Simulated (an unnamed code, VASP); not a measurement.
# Mo2C3 in VASP and in the unnamed code

INCAR

```
SYSTEM = Mo2C3
  ALGO = Normal
  EDIFF = 1E-6
  EDIFFG = -0.04
  ENCUT = 600
  GGA = PE
  IBRION = 2
  ISIF = 3
  ISMEAR = 0
  LASPH = .True.
  LCHARG = .False.
  LREAL = .False.
  LWAVE = .False.
  NELM = 80
  NSW = 90
  PREC = Accurate
  SIGMA = 0.1
```

File KPOINTS:

```
k-points
0
Gamma
  6 6 4
  0 0 0
```

File POSCAR:

```
Mo2C3
1.0
    3.5594930500      0.0000000000      0.0000000000
    0.0000000000      3.5594930500      0.0000000000
    0.0000000000      0.0000000000      5.6681625200
Mo C
2 3
Direct
    0.5000000000      0.5000000000      0.7755282700
    0.5000000000      0.5000000000      0.2244717300
    0.0000000000      0.0000000000      0.0000000000
    0.5000000000      0.0000000000      0.0000000000
    0.0000000000      0.5000000000      0.0000000000
```

Input for the unnamed code:

```yaml
crystal:
  lattice:
    - [3.55949305, 0.0, 0.0]
    - [0.0, 3.55949305, 0.0]
    - [0.0, 0.0, 5.66816252]
  atoms:
    - { symbol: Mo, position: [0.5, 0.5, 0.77552827] }
    - { symbol: Mo, position: [0.5, 0.5, 0.22447173] }
    - { symbol: C, position: [0.0, 0.0, 0.0] }
    - { symbol: C, position: [0.5, 0.0, 0.0] }
    - { symbol: C, position: [0.0, 0.5, 0.0] }
basis:
  ecutwfc: 420
kpoints:
  mp_grid: { grid: [6, 6, 4] }
hamiltonian:
  xc: pbe
scf:
  occupations: { method: gaussian, width: 0.1 }
  lower_state_search: "off"
output:
  forces: true
  stress: true
  eigenvalues: true
relax:
  adjacent_minimum: "off"
  f_tol: 0.04
  max_steps: 70
  cell: { stress_tol: 0.4 }
```

Alike in both runs: task relaxation of cell and atoms; functional PBE; k mesh 6 × 6 × 4; occupations gaussian, width 0.1 eV; no spin polarisation.

|  | VASP | unnamed code |
| --- | --- | --- |
| version | VASP 6.6.1 | unnamed code |
| potentials or method | VASP PAW PBE potentials, release 64 (Mo_sv, C), cutoff 600 eV | scalar-relativistic, plane waves, PAW |
| valence electrons in the cell | 40 | 40 |

```tsv
	VASP	unnamed code	unnamed code less VASP
gap on the k mesh at the Fermi level, each at its own relaxed structure (eV)	none	none	-
relaxed volume (Å³/atom)	12.14	12.16	+0.020
relaxed cell length with the largest relative difference (Å)	3.422	3.425	+0.0031
```

A gap of «none» marks a metal or a gap that the smearing closes.

Noted on VASP's run: the volume moved by over 15 %.

Time and hardware:

- unnamed code: 41 s of wall time on 1 thread of an Arm Neoverse N1, started by `dft run input.yaml --threads 1 --pin off --max-ram 2560MiB --backend cpu --events-out ev --progress --plain --runs-dir out`.

Each time is that of a single run on a shared host, so it is rough. The unnamed code's time covers its whole relaxation, of 7 steps. The unnamed code was a development build.
